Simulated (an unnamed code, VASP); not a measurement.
## CsPbCl3 in VASP and in the unnamed code

The input INCAR:

```
ALGO = Normal
EDIFF = 1E-6
ENCUT = 520
GGA = PS
GGA_COMPAT = False
ISIF = 2
ISMEAR = -5
LASPH = True
LCHARG = False
LORBIT = 11
LORBMOM = True
LREAL = False
LSORBIT = True
LWAVE = False
MAGMOM = 0 0 0 0 0 0 0 0 0 0 0 0 0 0 0
NBANDS = 59
NELM = 150
PREC = Accurate
SIGMA = 0.1
```

Contents of KPOINTS:

```
k-points
0
Gamma
  4 4 4
```

POSCAR

```
CsPbCl3
1.0
    5.7329349710      0.0000000000      0.0000000000
    0.0000000000      5.7329349710      0.0000000000
    0.0000000000      0.0000000000      5.7329349710
Cs Pb Cl
1 1 3
Direct
    0.0000000000      0.0000000000      0.0000000000
    0.5000000000      0.5000000000      0.5000000000
    0.0000000000      0.5000000000      0.5000000000
    0.5000000000      0.5000000000      0.0000000000
    0.5000000000      0.0000000000      0.5000000000
```

Input for the unnamed code:

```yaml
crystal:
  lattice:
    - [5.732934971, 0.0, 0.0]
    - [0.0, 5.732934971, 0.0]
    - [0.0, 0.0, 5.732934971]
  atoms:
    - { symbol: Cs, position: [0.0, 0.0, 0.0] }
    - { symbol: Pb, position: [0.5, 0.5, 0.5] }
    - { symbol: Cl, position: [0.0, 0.5, 0.5] }
    - { symbol: Cl, position: [0.5, 0.5, 0.0] }
    - { symbol: Cl, position: [0.5, 0.0, 0.5] }
basis:
  ecutwfc: 420
  ecutrho_ratio: 4
kpoints:
  mp_grid: { grid: [4, 4, 4] }
hamiltonian:
  xc: pbesol
scf:
  occupations: { method: tetrahedron }
output:
  forces: true
  stress: true
magnetization:
  noncollinear: true
  spin_orbit: true
```

Alike in both runs: task single point; functional PBEsol; k mesh 4 × 4 × 4; occupations tetrahedron; non-collinear spin, spin-orbit coupling.

|  | VASP | unnamed code |
| --- | --- | --- |
| version | VASP 6.6.1 | unnamed code |
| potentials or method | VASP PAW PBE potentials, release 64 (Cs_sv, Pb_d, Cl) | plane waves, PAW |
| plane-wave cutoff (eV) | 520 | 420 |
| valence electrons in the cell | 44 | 44 |

```csv
,VASP,unnamed code,unnamed code less VASP
pressure (GPa),-1.3,-1.3,+0.02
```

VASP's potentials were made for PBE, not for PBEsol. The unnamed code's warnings: band table not solved further, tetrahedron derivatives may miss energy slope.

Run times:

|  | VASP | unnamed code |
| --- | --- | --- |
| wall time | not given | 6.6 s |
| run on | 1 core | 4 threads |
| processor | Intel Xeon Platinum 8488C (Sapphire Rapids) | Arm Neoverse V1 |
| launch command | `mpirun -np 1 vasp_ncl > vasp.out` | `dft run input.yaml --threads 4 --pin off --max-ram 7168MiB --backend cpu --events-out ev --progress --plain --runs-dir out` |

Each time is that of a single run on a shared host, so it is rough. A time includes anything else that the run computed. The unnamed code was a development build. These times show the scale of the cost.
